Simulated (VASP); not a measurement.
# Rb2N3Cl (P6mm) in VASP: relaxation of cell and atoms with PBE

Aim: the relaxation of cell and atoms of Rb2N3Cl with PBE.

All numbers are computed with VASP 6.6.1; they aren't measurements. Logs are shortened: lines on timing, memory, paths and dates and some standing lists are left out, and cuts for length are marked.

## Step 1: The cell of the first run

The structure is hexagonal, space group P6mm (No. 183). The conventional cell has a = 6.129 Å, b = 6.129 Å, c = 4.527 Å, α = 90.00°, β = 90.00°, γ = 120.00°. Within 3.8 Å of Rb (site symmetry 3m) lie 6 N at 2.87 to 2.88 Å and 3 Rb at 3.54 Å and 3 Cl at 3.80 Å. N (site symmetry 2mm) has 4 Rb at 2.87 to 2.88 Å and 4 N at 3.06 Å and 2 Cl at 3.19 Å within 3.8 Å. Within 4.2 Å of Cl (site symmetry 6mm) lie 6 N at 3.19 Å and 6 Rb at 3.80 Å.

The cell was generated, and may not be a known phase.

## Step 2: Relaxation of cell and atoms, PBE

Contents of INCAR:

```
  ALGO = Normal
  EDIFF = 1E-6
  EDIFFG = -0.01
  ENCUT = 600
  GGA = PE
  IBRION = 2
  ISIF = 3
  ISMEAR = 0
  LASPH = T
  LCHARG = F
  LREAL = F
  LWAVE = F
  NELM = 100
  NSW = 100
  PREC = Accurate
  SIGMA = 0.1
```

Contents of KPOINTS:

```
k-points
0
Gamma
  9 9 8
```

Contents of POSCAR:

```
Rb2N3Cl
1.0
    6.1289280200      0.0000000000      0.0000000000
   -3.0644640100      5.3078073700      0.0000000000
    0.0000000000      0.0000000000      4.5267135300
Rb N Cl
2 3 1
Direct
    0.6666666700      0.3333333300      0.4961477200
    0.3333333300      0.6666666700      0.4961477200
    0.0000000000      0.5000000000      0.9950230700
    0.5000000000      0.0000000000      0.9950230700
    0.5000000000      0.5000000000      0.9950230700
    0.0000000000      0.0000000000      0.1926302600
```

Potentials or basis: VASP PAW PBE potentials, release 64 (Rb_sv, N, Cl).

The run is started by

```console
cat potpaw_PBE.64/Rb_sv/POTCAR potpaw_PBE.64/N/POTCAR potpaw_PBE.64/Cl/POTCAR > POTCAR
mpirun -np 1 vasp_std > vasp.out
```

OUTCAR:

```text
EDIFF = 1E-6
   EDIFFG = -0.01
   ENCUT = 600
   GGA = PE
   IBRION = 2
   ISIF = 3
   ISMEAR = 0
   LASPH = T
   LREAL = F
   NELM = 100
   NSW = 100
   PREC = Accurate

 ion  position               nearest neighbor table
   1  0.667  0.333  0.496-   3 2.87   4 2.87   5 2.87   3 2.88   4 2.88   5 2.88   2 3.54   2 3.54
                             2 3.54   6 3.80   6 3.80   6 3.80   2 5.75   2 5.75   2 5.75   2 5.75
   2  0.333  0.667  0.496-   3 2.87   4 2.87   5 2.87   3 2.88   4 2.88   5 2.88   1 3.54   1 3.54
                             1 3.54   6 3.80   6 3.80   6 3.80   1 5.75   1 5.75   1 5.75   1 5.75
   3  0.000  0.500  0.995-   1 2.87   2 2.87   1 2.88   2 2.88
   4  0.500  0.000  0.995-   1 2.87   2 2.87   1 2.88   2 2.88
   5  0.500  0.500  0.995-   1 2.87   2 2.87   1 2.88   2 2.88
   6  0.000  0.000  0.193-   1 3.80   2 3.80   1 3.80   2 3.80   1 3.80   2 3.80

  LATTYP: Found a hexagonal cell.
 ALAT       =     6.1289280200
 C/A-ratio  =     0.7385816109

  Lattice vectors:

 A1 = (   6.1289280200,   0.0000000000,   0.0000000000)
 A2 = (  -3.0644640100,   5.3078073700,   0.0000000000)
 A3 = (   0.0000000000,   0.0000000000,   4.5267135300)

Analysis of symmetry for initial positions (statically):
=====================================================================
 Subroutine PRICEL returns:
 Original cell was already a primitive cell.

 Routine SETGRP: Setting up the symmetry group for a
 hexagonal supercell.

 Subroutine GETGRP returns: Found 12 space group operations
 (whereof 12 operations were pure point group operations)
 out of a pool of 24 trial point group operations.

The static configuration has the point symmetry C_6v.

Analysis of symmetry for dynamics (positions and initial velocities):
=====================================================================
 Subroutine PRICEL returns:
 Original cell was already a primitive cell.

 Routine SETGRP: Setting up the symmetry group for a
 hexagonal supercell.

 Subroutine GETGRP returns: Found 12 space group operations
 (whereof 12 operations were pure point group operations)
 out of a pool of 24 trial point group operations.

The dynamic configuration has the point symmetry C_6v.

 Subroutine INISYM returns: Found 12 space group operations
 (whereof 12 operations are pure point group operations),
 and found     1 'primitive' translations

----------------------------------------------------------------------------------------

                                     Primitive cell

  volume of cell :     147.2593

  direct lattice vectors                    reciprocal lattice vectors
     6.128928020  0.000000000  0.000000000     0.163160670  0.094200856  0.000000000
    -3.064464010  5.307807370  0.000000000     0.000000000  0.188401713  0.000000000
     0.000000000  0.000000000  4.526713530     0.000000000  0.000000000  0.220910820

  length of vectors
     6.128928020  6.128928026  4.526713530     0.188401713  0.188401713  0.220910820

  position of ions in fractional coordinates (direct lattice)
     0.666666670  0.333333330  0.496147720
     0.333333330  0.666666670  0.496147720
     0.000000000  0.500000000  0.995023070
     0.500000000  0.000000000  0.995023070
     0.500000000  0.500000000  0.995023070
     0.000000000  0.000000000  0.192630260

  ion indices of the primitive-cell ions
   primitive index   ion index
                 1           1
                 2           2
                 3           3
                 4           4
                 5           5
                 6           6

----------------------------------------------------------------------------------------

 KPOINTS: k-points

Automatic generation of k-mesh.
 Grid dimensions read from file:
 generate k-points for:    9    9    8

 Generating k-lattice:

  Cartesian coordinates                     Fractional coordinates (reciprocal lattice)
     0.018128963  0.010466762  0.000000000     0.111111111  0.000000000  0.000000000
     0.000000000  0.020933524  0.000000000     0.000000000  0.111111111  0.000000000
     0.000000000  0.000000000  0.027613853     0.000000000  0.000000000  0.125000000

  Length of vectors
     0.020933524  0.020933524  0.027613853

  Shift w.r.t. Gamma in fractional coordinates (k-lattice)
     0.000000000  0.000000000  0.000000000

 Subroutine IBZKPT returns following result:
 ===========================================

 Found     60 irreducible k-points:

 Following reciprocal coordinates:
            Coordinates               Weight
  0.000000  0.000000  0.000000      1.000000
  0.111111  0.000000  0.000000      6.000000
  0.222222  0.000000  0.000000      6.000000
  0.333333  0.000000  0.000000      6.000000
  0.444444  0.000000  0.000000      6.000000
  0.111111  0.111111  0.000000      6.000000
[... 16 lines left out ...]
  0.333333  0.222222  0.125000     24.000000
  0.333333  0.333333  0.125000      4.000000
 [... further k-points ...]
   k-points           NKPTS =     60   k-points in BZ     NKDIM =     60   number of bands    NBANDS=     24
   number of dos      NEDOS =    301   number of ions     NIONS =      6
   total plane-waves  NPLWV =  90000
   dimension x,y,z NGX =    50 NGY =   50 NGZ =   36
   dimension x,y,z NGXF=   100 NGYF=  100 NGZF=   72
   ions per type =               2   3   1
   NGX,Y,Z   is equivalent  to a cutoff of  13.56, 13.56, 13.22 a.u.
   NGXF,Y,Z  is equivalent  to a cutoff of  27.12, 27.12, 26.44 a.u.
 SYSTEM =  unknown system
   PREC   = accura    normal or accurate (medium, high low for compatibility)
   ISTART =      0    job   : 0-new  1-cont  2-samecut
   ICHARG =      2    charge: 1-file 2-atom 10-const
   ISPIN  =      1    spin polarized calculation?
   LNONCOLLINEAR =      F non collinear calculations
   LSORBIT =      F    spin-orbit coupling
   LASPH  =      T    aspherical Exc in radial PAW
   ENCUT  =  600.0 eV  44.10 Ry    6.64 a.u.  12.24 12.24  9.04*2*pi/ulx,y,z
   NELM   =    100;   NELMIN=  2; NELMDL= -5     # of ELM steps
   EDIFF  = 0.1E-05   stopping-criterion for ELM
   LREAL  =      F    real-space projection
   EDIFFG = -.1E-01   stopping-criterion for IOM
   NSW    =    100    number of steps for IOM
   IBRION =      2    ionic relax: 0-MD 1-quasi-New 2-CG
   NFREE  =      1    steps in history (QN), initial steepest desc. (CG)
   ISIF   =      3    stress and relaxation
   ISYM   =      2    0-nonsym 1-usesym 2-fastsym
   POTIM  = 0.5000    time-step for ionic-motion
   TEBEG  =    0.0;   TEEND  =   0.0 temperature during run
   PSTRESS=    0.0 pullay stress
   NELECT =      40.0000    total number of electrons
   NUPDOWN=      -1.0000    fix difference up-down
   EMIN   =  10.00;   EMAX   =-10.00  energy-range for DOS
   EFERMI =   0.00;   METHOD = LEGACY
   ISMEAR =     0;   SIGMA  =   0.10  broadening in eV -4-tet -1-fermi 0-gaus
   EFERMI_NEDOS =   21; number of points for ismear=-14 and -15
   IALGO  =     38    algorithm
   IMIX   =      4    mixing-type and parameters
     AMIX     =   0.40;   BMIX     =  1.00
     AMIX_MAG =   1.60;   BMIX_MAG =  1.00
  volume/ion in A,a.u.               =      24.54       165.63
  Fermi-wavevector in a.u.,A,eV,Ry     =   1.060231  2.003547 15.294177  1.124090
  Thomas-Fermi vector in A             =   2.195605
   LORBIT       =      0    0 simple, 1 ext, 2 COOP (PROOUT), +10 PAW based schemes
   GGA     = PE    functional components
   LHFCALC =     F    Hartree Fock is set to
   AEXX    =    0.0000 exact exchange contribution
   IVDW    =     0    specifies the selected vdW correction
   LEPSILON=     F    determine dielectric tensor
   LRPA    =     F    only Hartree local field effects (RPA)
 conjugate gradient relaxation of ions
 non-spin polarized calculation
 Gauss-broadening in eV      SIGMA  =   0.10
  energy-cutoff  :      600.00
  volume of cell :      147.26
 maximum number of plane-waves:      4974
 NGX is ok and might be reduce to    50

--------------------------------------- Ionic step        1  -------------------------------------------

 number of electron      39.9999999 magnetization

 Free energy of the ion-electron system (eV)
  ---------------------------------------------------
  ext. energy  EPLUGINS =         0.00000000
  ---------------------------------------------------
  free energy    TOTEN  =       -15.34821695 eV

  energy without entropy =      -15.27031774  energy(sigma->0) =      -15.30926735

------------------------ aborting loop because EDIFF is reached ----------------------------------------

  FORCE on cell =-STRESS in cart. coord.  units (eV):
  Direction    XX          YY          ZZ          XY          YZ          ZX
  --------------------------------------------------------------------------------------
  -------------------------------------------------------------------------------------
  Total       -4.2662046     -4.2662047      3.2974643      0.0000000     -0.0000000      0.0000000
  in kB      -46.4161999    -46.4162000     35.8763287      0.0000000     -0.0000000      0.0000000
  external PRESSURE =     -18.9853571 kB  Pullay stress =       0.0000000 kB
[... 1416 lines left out ...]
     23       7.5521      0.00000
     24       7.5521      0.00000

 [... further k-points ...]

[... ionic steps 4 to 18 ...]

--------------------------------------- Ionic step       19  -------------------------------------------

 number of electron      40.0000006 magnetization

------------------------ aborting loop because EDIFF is reached ----------------------------------------

  FORCE on cell =-STRESS in cart. coord.  units (eV):
  Direction    XX          YY          ZZ          XY          YZ          ZX
  --------------------------------------------------------------------------------------
  -------------------------------------------------------------------------------------
  Total       -0.1419057     -0.1419057     -0.1156272      0.0000000      0.0000000     -0.0000000
  in kB       -1.9923699     -1.9923699     -1.6234167      0.0000000      0.0000000     -0.0000000
  external PRESSURE =      -1.8693855 kB  Pullay stress =       0.0000000 kB
[... 65 lines left out ...]
  energy  without entropy=      -17.0257214333  energy(sigma->0) =      -17.04252924

--------------------------------------- Ionic step       21  -------------------------------------------

 number of electron      40.0000007 magnetization

 Free energy of the ion-electron system (eV)
  ---------------------------------------------------
  ext. energy  EPLUGINS =         0.00000000
  ---------------------------------------------------
  free energy    TOTEN  =       -17.05974132 eV

  energy without entropy =      -17.02622347  energy(sigma->0) =      -17.04298239

 E-fermi :   1.7198     XC(G=0):  -9.2773

 val. band max:        1.7194151468   @ k =   0.2222   0.0000   0.3750
 cond. band min:       1.7308602856   @ k =   0.4444   0.1111   0.3750
 fundamental gap:      0.0114451388
 Fermi energy:         1.7198327762

 k-point     1 :       0.0000    0.0000    0.0000
  band No.  band energies     occupation
      1     -25.0266      2.00000
      2     -24.1868      2.00000
      3     -14.1372      2.00000
      4     -10.7630      2.00000
      5     -10.4561      2.00000
      6     -10.4561      2.00000
[... 672 lines left out ...]
  FREE ENERGIE OF THE ION-ELECTRON SYSTEM (eV)
  ---------------------------------------------------
  free  energy   TOTEN  =       -17.0597413182 eV

  energy  without entropy=      -17.0262234691  energy(sigma->0) =      -17.04298239

 reached required accuracy - stopping structural energy minimisation
```

It took 45 min on 1 thread of AMD EPYC 7R13 (Zen 3), shared host; peak memory 0.45 GiB.

Results:

| Quantity | Value |
| --- | --- |
| Free energy | -17.0597 eV |
| Relaxed volume | 18.91 Å³/atom |
| Relaxed cell | a = 5.112 Å, b = 5.112 Å, c = 5.014 Å, α = 90.00°, β = 90.00°, γ = 120.00° |
| Space group after relaxing (to 0.1 Å) | P6/mmm (No. 191) |
| Pressure after relaxing | 0.0 GPa |
| Largest force after relaxing | 0.007 eV/Å |
| Band gap on the k mesh | zero (bands 20 and 21 overlap by 1.41 eV) |

Forces on the atoms (eV/Å):
```
Rb   0.000  0.000 -0.007
Rb   0.000  0.000 -0.007
N    0.000  0.000  0.006
N    0.000  0.000  0.006
N    0.000  0.000  0.006
Cl   0.000  0.000 -0.002
```

Final structure:
```cif
data_structure
_symmetry_space_group_name_H-M 'P 1'
_symmetry_Int_Tables_number 1
_cell_length_a 5.1117
_cell_length_b 5.1117
_cell_length_c 5.0139
_cell_angle_alpha 90.000
_cell_angle_beta 90.000
_cell_angle_gamma 120.000
_cell_volume 113.46
loop_
_atom_site_label
_atom_site_type_symbol
_atom_site_fract_x
_atom_site_fract_y
_atom_site_fract_z
_atom_site_occupancy
Rb1 Rb 0.66667 0.33333 0.52839 1
Rb2 Rb 0.33333 0.66667 0.52839 1
N1 N 0.00000 0.50000 0.02815 1
N2 N 0.50000 0.00000 0.02815 1
N3 N 0.50000 0.50000 0.02815 1
Cl1 Cl 0.00000 0.00000 0.02876 1
```

Levels at points of the mesh, in eV from the Fermi level:
```
           k point  band 16  band 17  band 18  band 19  band 20  band 21  band 22  band 23  band 24
(0.00, 0.00, 0.00)    -3.42    -0.54    -0.54    -0.19     1.06     1.06     1.21     2.50     2.50
(0.00, 0.00, 0.50)    -2.93    -1.11     0.13     0.13     1.00     1.00     1.22     2.50     2.50
```

Caveat: the volume moved by over 15 % at a fixed basis, so the end points are rough.
